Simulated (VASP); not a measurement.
Write the native input for VASP 6.6.1 that does the following.

| Quantity | Value |
| --- | --- |
| Task | single point |
| Functional | PBE |
| Potentials or basis | VASP PAW PBE potentials, release 64 (H, Si, F) |
| Cutoff | 520 eV |
| k mesh | 2 × 2 × 1 |
| Occupations | gaussian, width 0.02 eV |
| Spin | no spin polarisation |
| Dipole correction | no |
| Further INCAR settings | LREAL = Auto; ALGO = Normal; EDIFF = 1e-06; NBANDS = 76; NELMDL = -8 |

The structure of Si21H10F2 lies in POSCAR:

```
Si21H10F2
1.0
    7.6791800000      0.0000000000      0.0000000000
    0.0000000000      7.6791800000      0.0000000000
    0.0000000000      0.0000000000     19.2543620000
H Si F
10 21 2
Direct
    0.4093920184      0.0000000000      0.0519362833
    0.0906079816      0.0000000000      0.0519362833
    0.9093920184      0.0000000000      0.0519362833
    0.5906079816      0.0000000000      0.0519362833
    0.4093920184      0.5000000000      0.0519362833
    0.0906079816      0.5000000000      0.0519362833
    0.9093920184      0.5000000000      0.0519362833
    0.5906079816      0.5000000000      0.0519362833
    0.2466041947      0.4839454213      0.4473137567
    0.7522106527      0.4732925911      0.4454890793
    0.2500000000      0.0000000000      0.0968871365
    0.7500000000      0.0000000000      0.0968871365
    0.2500000000      0.5000000000      0.0968871365
    0.7500000000      0.5000000000      0.0968871365
    0.2469402983      0.2504807805      0.1638997958
    0.7458624489      0.2496911129      0.1651084050
    0.2513444144      0.7500600325      0.1699204056
    0.7511916637      0.7496831693      0.1701301243
   -0.0018982496      0.2498702987      0.2324488861
    0.4937596202      0.2561901140      0.2340600535
    0.0020401918      0.7477498900      0.2429934059
    0.5012464873      0.7497745853      0.2436629165
    0.0151018729      0.0100725598      0.3075207062
    0.5067808021      0.0143758839      0.3080614149
    0.0022085691      0.4865790358      0.3095581666
    0.4988502679      0.4914083275      0.3114922738
    0.2536244755      0.0947424074      0.3797698932
    0.7652792355      0.0958099693      0.3704707017
    0.2506038405      0.4101977034      0.3752258839
    0.7510305788      0.4087859641      0.3719583126
    0.5425571480      0.0307220302      0.4493792627
    0.1693575356      0.0131662495      0.4520690948
    0.5408102167     -0.1783673517      0.4663984192
```

The input as run:

INCAR

```
SYSTEM = Si21H10F2
PREC = Accurate
ENCUT = 520
EDIFF = 1E-6
ISMEAR = 0
SIGMA = 0.02
LREAL = Auto
LASPH = .True.
NELM = 120
ALGO = Normal
ISIF = 2
LWAVE = .False.
LCHARG = .True.
GGA = PE
LELF = .True.
LVHAR = .True.
NBANDS = 76
GGA_COMPAT = .False.
NELMDL = -8
```

KPOINTS

```
regular mesh
0
Gamma
  2 2 1
  0 0 0
```

Potentials or basis: VASP PAW PBE potentials, release 64 (H, Si, F).

Run with:

```console
$ cat potpaw_PBE.64/H/POTCAR potpaw_PBE.64/Si/POTCAR potpaw_PBE.64/F/POTCAR > POTCAR
$ mpirun -np 1 vasp_std > vasp.out
```

It gave:

The largest force is 0.644 eV/Å and the band gap on the k mesh is 0.99 eV (least direct gap 1.11 eV).

Caveat: there is no dipole correction, which matters where the two faces differ.

Run time: 23 min on 1 thread of Oxide Virtual Turin-like Processor, with other jobs on the host, peak memory 1 GiB.
